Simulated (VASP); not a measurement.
# CoSi2 (Fm-3m) in VASP: further runs, part 2 of 2

VASP 6.6.1.

### Step 4. Single point, PBE, collinear spin, ferromagnetic start

Input file INCAR:

```
SYSTEM = CoSi2
PREC     = Accurate       ! precision mode
ENCUT    = 600            ! plane-wave cutoff, eV
EDIFF    = 1E-6           ! SCF threshold, eV
ISMEAR   = -1             ! smearing method
SIGMA    = 0.05           ! smearing width, eV
LREAL    = .False.        ! projectors in reciprocal space
LASPH    = .True.         ! aspherical terms in the spheres
NELM     = 200            ! most SCF steps
ALGO     = Normal         ! electronic algorithm
ISIF     = 2              ! what is computed and relaxed
LWAVE    = .False.        ! write WAVECAR
LCHARG   = .False.        ! write CHGCAR
ISPIN    = 2              ! spin polarisation
MAGMOM   = 3 3 0 0 0 0    ! initial moments
LORBIT   = 11             ! projections on sites
LMAXMIX  = 4              ! l up to which the mixer works
GGA      = PE             ! functional
NBANDS   = 30             ! bands
GGA_COMPAT= .False.
```

Input file KPOINTS:

```
Automatic mesh
0
Gamma
  4 8 8
  0 0 0
```

Input file POSCAR:

```
CoSi2
1.0
    0.0000000000      5.3560000000      5.3560000000
    2.6780000000      0.0000000000      2.6780000000
    2.6780000000      2.6780000000      0.0000000000
Co Si
2 4
Direct
    0.0000000000      0.0000000000      0.0000000000
    0.5000000000      0.0000000000      0.0000000000
    0.1250000000      0.2500000000      0.2500000000
    0.3750000000      0.7500000000      0.7500000000
    0.6250000000      0.2500000000      0.2500000000
    0.8750000000      0.7500000000      0.7500000000
```

Potentials or basis: VASP PAW PBE potentials, release 64 (Co, Si).

Run with:

```bash
$ cat potpaw_PBE.64/Co/POTCAR potpaw_PBE.64/Si/POTCAR > POTCAR
$ mpirun -np 1 vasp_std > vasp.out
```

OUTCAR:

```text
SYSTEM = CoSi2
   PREC = Accurate
   ENCUT = 600
   EDIFF = 1E-6
   ISMEAR = -1
   LREAL = .False.
   LASPH = .True.
   NELM = 200
   ISIF = 2
   ISPIN = 2
   LORBIT = 11
   GGA = PE

 ion  position               nearest neighbor table
   1  0.000  0.000  0.000-   6 2.32   3 2.32   3 2.32   4 2.32   5 2.32   6 2.32   6 2.32   3 2.32

   2  0.500  0.000  0.000-   4 2.32   5 2.32   3 2.32   4 2.32   5 2.32   6 2.32   4 2.32   5 2.32

   3  0.125  0.250  0.250-   1 2.32   1 2.32   1 2.32   2 2.32   6 2.68   4 2.68   6 2.68   4 2.68
                             6 2.68   4 2.68
   4  0.375  0.750  0.750-   2 2.32   2 2.32   1 2.32   2 2.32   3 2.68   5 2.68   3 2.68   3 2.68
                             5 2.68   5 2.68
   5  0.625  0.250  0.250-   2 2.32   2 2.32   1 2.32   2 2.32   4 2.68   4 2.68   6 2.68   4 2.68
[... 1829 lines left out ...]
      0.00000      0.00000      0.00000         0.000000      0.000000      0.000000
      0.00000      2.67800      2.67800         0.000000      0.000000      0.000000
      1.33900      1.33900      1.33900         0.000003     -0.000003     -0.000003
      4.01700      4.01700      4.01700        -0.000003      0.000003      0.000003
      1.33900      4.01700      4.01700         0.000003     -0.000003     -0.000003
      4.01700      6.69500      6.69500        -0.000003      0.000003      0.000003
 -----------------------------------------------------------------------------------
    total drift:                                0.000000      0.000000      0.000000

  FREE ENERGIE OF THE ION-ELECTRON SYSTEM (eV)
  ---------------------------------------------------
  free  energy   TOTEN  =       -38.5954491007 eV

  energy  without entropy=      -38.5788268848  energy(sigma->0) =      -38.58713799

 total charge

# of ion       s       p       d       tot
------------------------------------------
    1        0.541   0.718   7.597   8.857
    2        0.541   0.718   7.597   8.857
    3        0.717   0.872   0.000   1.589
    4        0.717   0.872   0.000   1.589
    5        0.717   0.872   0.000   1.589
    6        0.717   0.872   0.000   1.589
--------------------------------------------------
tot          3.950   4.927  15.194  24.071

 magnetization (x)

# of ion       s       p       d       tot
------------------------------------------
    1       -0.000  -0.000  -0.000  -0.000
    2       -0.000  -0.000  -0.000  -0.000
    3        0.000  -0.000   0.000  -0.000
    4        0.000  -0.000   0.000  -0.000
    5        0.000  -0.000   0.000  -0.000
    6        0.000  -0.000   0.000  -0.000
--------------------------------------------------
tot         -0.000  -0.000  -0.000  -0.000
```

It took 7.3 min on 1 thread of Oxide Virtual Turin-like, shared host; peak memory 0.32 GiB.

Results:

```yaml
Free_energy: -38.5954 eV
Pressure: 0.2 GPa
Band_gap_on_the_k_mesh: zero (filled and empty bands overlap)
Net_moment: 0.00 μB per cell
Valence_electrons_inside_the_program's_atomic_spheres: Co 8.86; Si 1.59
```

Levels at points of the mesh, in eV from the Fermi level:
Spin up:
| k point | band 15 | band 16 | band 17 | band 18 | band 19 | band 20 |
| --- | --- | --- | --- | --- | --- | --- |
| (0.00, 0.00, 0.00) | -0.45 | 0.78 | 2.72 | 3.44 | 3.44 | 3.44 |
| (0.50, 0.00, 0.00) | 1.22 | 1.22 | 1.22 | 1.22 | 2.29 | 2.29 |
| (0.00, 0.50, 0.00) | -1.59 | -1.30 | -0.45 | -0.45 | 1.61 | 2.72 |
| (0.50, 0.50, 0.00) | -1.01 | -1.01 | -0.77 | -0.77 | 2.01 | 2.01 |
Spin down:
```csv
k point,band 14,band 15,band 16,band 17,band 18,band 19,band 20,band 21
"(0.00, 0.00, 0.00)",-0.45,-0.45,0.78,2.72,3.44,3.44,3.44,3.44
"(0.50, 0.00, 0.00)",-0.83,1.22,1.22,1.22,1.22,2.29,2.29,3.94
"(0.00, 0.50, 0.00)",-1.59,-1.59,-1.30,-0.45,-0.45,1.61,2.72,2.96
"(0.50, 0.50, 0.00)",-1.74,-1.01,-1.01,-0.77,-0.77,2.01,2.01,5.13
```

Caveat: the moments typed at the start vanished in this run.

### Step 5. Single point, PBE, collinear spin, antiferromagnetic start

Input file INCAR:

```
PREC     = Accurate       # precision mode
ENCUT    = 600            # plane-wave cutoff, eV
EDIFF    = 1E-6           # SCF threshold, eV
ISMEAR   = -1             # smearing method
SIGMA    = 0.05           # smearing width, eV
LREAL    = False          # projectors in reciprocal space
LASPH    = True           # aspherical terms in the spheres
NELM     = 200            # most SCF steps
ALGO     = Normal         # electronic algorithm
ISIF     = 2              # what is computed and relaxed
LWAVE    = False          # write WAVECAR
LCHARG   = True           # write CHGCAR
ISPIN    = 2              # spin polarisation
MAGMOM   = 3 -3 0 0 0 0   # initial moments
LORBIT   = 11             # projections on sites
LMAXMIX  = 4              # l up to which the mixer works
GGA      = PE             # functional
LELF     = True           # ELF
LVHAR    = True         
NBANDS   = 30             # bands
GGA_COMPAT= False
```

Input file KPOINTS:

```
Automatic mesh
0
Gamma
  4 8 8
```

POSCAR is that of step 4.

Potentials or basis: VASP PAW PBE potentials, release 64 (Co, Si).

Run with:

```bash
$ cat potpaw_PBE.64/Co/POTCAR potpaw_PBE.64/Si/POTCAR > POTCAR
$ mpirun -np 1 vasp_std > vasp.out
```

OUTCAR:

```text
PREC = Accurate
   ENCUT = 600
   EDIFF = 1E-6
   ISMEAR = -1
   LREAL = False
   LASPH = True
   NELM = 200
   ISIF = 2
   ISPIN = 2
   LORBIT = 11
   GGA = PE

 ion  position               nearest neighbor table
   1  0.000  0.000  0.000-   6 2.32   3 2.32   3 2.32   4 2.32   5 2.32   6 2.32   6 2.32   3 2.32

   2  0.500  0.000  0.000-   4 2.32   5 2.32   3 2.32   4 2.32   5 2.32   6 2.32   4 2.32   5 2.32

   3  0.125  0.250  0.250-   1 2.32   1 2.32   1 2.32   2 2.32   6 2.68   4 2.68   6 2.68   4 2.68
                             6 2.68   4 2.68
   4  0.375  0.750  0.750-   2 2.32   2 2.32   1 2.32   2 2.32   3 2.68   5 2.68   3 2.68   3 2.68
                             5 2.68   5 2.68
   5  0.625  0.250  0.250-   2 2.32   2 2.32   1 2.32   2 2.32   4 2.68   4 2.68   6 2.68   4 2.68
                             6 2.68   6 2.68
   6  0.875  0.750  0.750-   1 2.32   2 2.32   1 2.32   1 2.32   3 2.68   5 2.68   5 2.68   3 2.68
                             5 2.68   3 2.68

  LATTYP: Found a trigonal (rhomboedric) cell.
 ALAT       =     6.5597335312
 COS(alpha) =     0.8333333333

  Lattice vectors:

 A1 = (   2.6780000000,  -2.6780000000,  -5.3560000000)
 A2 = (   5.3560000000,  -2.6780000000,  -2.6780000000)
 A3 = (   2.6780000000,  -5.3560000000,  -2.6780000000)

Analysis of symmetry for initial positions (statically):
=====================================================================
 Subroutine PRICEL returns following result:

  LATTYP: Found a face centered cubic cell.
 ALAT       =     5.3560000000
[... 12 lines left out ...]
 Subroutine GETGRP returns: Found 12 space group operations
 (whereof 12 operations were pure point group operations)
 out of a pool of 12 trial point group operations.

The static configuration has the point symmetry D_3d.

Analysis of symmetry for dynamics (positions and initial velocities):
=====================================================================
 Subroutine PRICEL returns following result:

  LATTYP: Found a face centered cubic cell.
 ALAT       =     5.3560000000
[... 223 lines left out ...]
      2       0.2842      1.00000
      3       0.8383      1.00000
      4       6.0197      1.00000
      5       6.0197      1.00000
      6       6.0197      1.00000
[... 757 lines left out ...]
     28      17.6267      0.00000
     29      18.5437      0.00000

 [... further k-points ...]

 spin component 2

 k-point     1 :       0.0000    0.0000    0.0000
  band No.  band energies     occupation
      1      -3.0327      1.00000
      2       0.2842      1.00000
      3       0.8383      1.00000
      4       6.0197      1.00000
      5       6.0197      1.00000
      6       6.0197      1.00000
[... 757 lines left out ...]
     28      17.6267      0.00000
     29      18.5437      0.00000

 [... further k-points ...]

 [bands above 29 left out]

------------------------ aborting loop because EDIFF is reached ----------------------------------------

  FORCE on cell =-STRESS in cart. coord.  units (eV):
  Direction    XX          YY          ZZ          XY          YZ          ZX
  --------------------------------------------------------------------------------------
  -------------------------------------------------------------------------------------
  Total        0.0941899      0.0941899      0.0941899     -0.0000728      0.0000728     -0.0000728
  in kB        1.9643702      1.9643702      1.9643702     -0.0015175      0.0015175     -0.0015175
  external PRESSURE =       1.9643702 kB  Pullay stress =       0.0000000 kB

 VOLUME and BASIS-vectors are now :
 -----------------------------------------------------------------------------
  energy-cutoff  :      600.00
  volume of cell :       76.82
      direct lattice vectors                 reciprocal lattice vectors
     0.000000000  5.356000000  5.356000000    -0.093353249  0.093353249  0.093353249
     2.678000000  0.000000000  2.678000000     0.186706497 -0.186706497  0.186706497
     2.678000000  2.678000000  0.000000000     0.186706497  0.186706497 -0.186706497

 POSITION                                       TOTAL-FORCE (eV/Angst)
 -----------------------------------------------------------------------------------
      0.00000      0.00000      0.00000         0.000000     -0.000000      0.000000
      0.00000      2.67800      2.67800         0.000000     -0.000000      0.000000
      1.33900      1.33900      1.33900         0.000003     -0.000003     -0.000003
      4.01700      4.01700      4.01700        -0.000003      0.000003      0.000003
      1.33900      4.01700      4.01700         0.000003     -0.000003     -0.000003
      4.01700      6.69500      6.69500        -0.000003      0.000003      0.000003
 -----------------------------------------------------------------------------------
    total drift:                                0.000000      0.000000      0.000000

  FREE ENERGIE OF THE ION-ELECTRON SYSTEM (eV)
  ---------------------------------------------------
  free  energy   TOTEN  =       -38.5954492862 eV

  energy  without entropy=      -38.5788268947  energy(sigma->0) =      -38.58713809

 total charge

# of ion       s       p       d       tot
------------------------------------------
    1        0.541   0.718   7.597   8.857
    2        0.541   0.718   7.597   8.857
    3        0.717   0.872   0.000   1.589
    4        0.717   0.872   0.000   1.589
    5        0.717   0.872   0.000   1.589
    6        0.717   0.872   0.000   1.589
--------------------------------------------------
tot          3.950   4.927  15.194  24.071

 magnetization (x)

# of ion       s       p       d       tot
------------------------------------------
    1       -0.000  -0.000  -0.000  -0.000
    2        0.000   0.000   0.000   0.000
    3        0.000  -0.000   0.000  -0.000
    4       -0.000   0.000   0.000   0.000
    5       -0.000   0.000   0.000   0.000
    6        0.000  -0.000   0.000  -0.000
--------------------------------------------------
tot          0.000   0.000   0.000   0.000
```

stdout:

```text
POSCAR found type information on POSCAR CoSi
 POSCAR found :  2 types and       6 ions
 scaLAPACK will be used
 LDA part: xc-table for (Slater+PW92), standard interpolation
 -----------------------------------------------------------------------------
|                                                                             |
|           W    W    AA    RRRRR   N    N  II  N    N   GGGG   !!!           |
|           W    W   A  A   R    R  NN   N  II  NN   N  G    G  !!!           |
|           W    W  A    A  R    R  N N  N  II  N N  N  G       !!!           |
|           W WW W  AAAAAA  RRRRR   N  N N  II  N  N N  G  GGG   !            |
|           WW  WW  A    A  R   R   N   NN  II  N   NN  G    G                |
|           W    W  A    A  R    R  N    N  II  N    N   GGGG   !!!           |
|                                                                             |
|     Your reciprocal lattice and k-lattice belong to different lattice       |
|     classes:                                                                |
|                                                                             |
|        The reciprocal lattice is rhombohedral (trigonal),                   |
|        whereas your k-lattice is body-centered cubic.                       |
|                                                                             |
|     Results are often still useful ...                                      |
|                                                                             |
 -----------------------------------------------------------------------------

 POSCAR, INCAR and KPOINTS ok, starting setup
 FFT: planning ... GRIDC
 FFT: planning ... GRID_SOFT
 FFT: planning ... GRID
 WAVECAR not read
 entering main loop
```

It took 8 min on 1 thread of Oxide Virtual Turin-like, shared host; peak memory 0.32 GiB.

Results:

* Free energy: -38.5954 eV
* Pressure: 0.2 GPa
* Band gap on the k mesh: zero (filled and empty bands overlap)
* Net moment: 0.00 μB per cell
* Valence electrons inside the program's atomic spheres: Co 8.86; Si 1.59

Caveat: the moments typed at the start vanished in this run.

### Step 6. Single point, r2SCAN, collinear spin, ferromagnetic start

POSCAR is that of step 5.

Input file INCAR.step1:

```
PREC = Accurate
ENCUT = 660
ISMEAR = -1
SIGMA = 0.05
LREAL = False
LASPH = True
NELM = 200
ISPIN = 2
MAGMOM = 3 3 0 0 0 0
LMAXMIX = 4
NBANDS = 30
GGA = PE
ALGO = Normal
EDIFF = 1E-5
LWAVE = True
LCHARG = False
GGA_COMPAT = False
```

Input file INCAR.step2:

```
PREC = Accurate
ENCUT = 660
EDIFF = 1E-6
ISMEAR = -1
SIGMA = 0.05
LREAL = False
LASPH = True
NELM = 200
ALGO = Normal
ISIF = 2
LWAVE = False
LCHARG = False
ISPIN = 2
MAGMOM = 3 3 0 0 0 0
LORBIT = 11
LMAXMIX = 4
METAGGA = R2SCAN
LMIXTAU = True
NBANDS = 30
ISTART = 1
GGA_COMPAT = False
```

KPOINTS is that of step 5.

Potentials or basis: VASP PAW PBE potentials, release 64 (Co, Si).

Run with:

```bash
$ cat potpaw_PBE.64/Co/POTCAR potpaw_PBE.64/Si/POTCAR > POTCAR
$ cp INCAR.step1 INCAR
$ mpirun -np 1 vasp_std > vasp.out
$ cp INCAR.step2 INCAR
$ mpirun -np 1 vasp_std > vasp.out
```

Run time: 21 min. Hardware: 1 thread of Oxide Virtual Turin-like, shared host; peak memory 0.39 GiB.

It converged, with:

| Quantity | Value |
| --- | --- |
| Free energy | -63.9968 eV |
| Pressure | -4.5 GPa |
| Band gap on the k mesh | zero (filled and empty bands overlap) |
| Net moment | 0.00 μB per cell |
| Valence electrons inside the program's atomic spheres | Co 8.92; Si 1.59 |

Levels at points of the mesh, in eV from the Fermi level:
Spin up:
| k point | band 15 | band 16 | band 17 | band 18 | band 19 | band 20 |
| --- | --- | --- | --- | --- | --- | --- |
| (0.00, 0.00, 0.00) | -0.50 | 1.29 | 3.21 | 3.64 | 3.64 | 3.64 |
| (0.50, 0.00, 0.00) | 1.30 | 1.30 | 1.30 | 1.30 | 2.77 | 2.77 |
| (0.00, 0.50, 0.00) | -1.62 | -1.35 | -0.50 | -0.50 | 1.86 | 3.21 |
| (0.50, 0.50, 0.00) | -1.06 | -1.06 | -0.77 | -0.77 | 2.28 | 2.28 |
Spin down:
```
           k point  band 14  band 15  band 16  band 17  band 18  band 19  band 20  band 21
(0.00, 0.00, 0.00)    -0.50    -0.50     1.29     3.21     3.64     3.64     3.64     3.67
(0.50, 0.00, 0.00)    -0.79     1.30     1.30     1.30     1.30     2.77     2.77     4.20
(0.00, 0.50, 0.00)    -1.62    -1.62    -1.35    -0.50    -0.50     1.86     3.21     3.22
(0.50, 0.50, 0.00)    -1.75    -1.06    -1.06    -0.77    -0.77     2.28     2.28     5.52
```

Caveat: the cell stands under tension; the moments typed at the start vanished in this run; the PAW data sets were made with another functional, which shifts forces and pressure a little.
